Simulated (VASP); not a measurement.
A run of VASP 6.6.1:

INCAR

```
  PREC = Accurate
  ENCUT = 500
  EDIFF = 1E-6
  ISMEAR = 0
  SIGMA = 0.1
  LREAL = F
  LASPH = T
  NELM = 120
  ALGO = Normal
  ISIF = 2
  LWAVE = F
  LCHARG = T
  GGA = PS
  IVDW = 12
  LELF = T
  LVHAR = T
  NBANDS = 8
  GGA_COMPAT = F
```

KPOINTS

```
regular mesh
0
Gamma
  24 24 24
```

Contents of POSCAR:

```
P
1.0
   -1.4833938426      1.4833938426      1.4833938426
    1.4833938426     -1.4833938426      1.4833938426
    1.4833938426      1.4833938426     -1.4833938426
P
1
Direct
    0.0000000000      0.0000000000      0.0000000000
```

Potentials or basis: VASP PAW PBE potentials, release 64 (P).

The run is started by

```sh
$ cat potpaw_PBE.64/P/POTCAR > POTCAR
$ mpirun -np 1 vasp_std > vasp.out
```

Hardware: 1 thread of Intel(R) Xeon(R) Processor (Emerald Rapids), on a shared host.

Task: How long does it take, and how much memory?

Result: It took 34 s on 1 thread of Intel(R) Xeon(R) Processor (Emerald Rapids), with other jobs on the host, peak memory 0.15 GiB. Counts: scf iterations 9, k points 413.
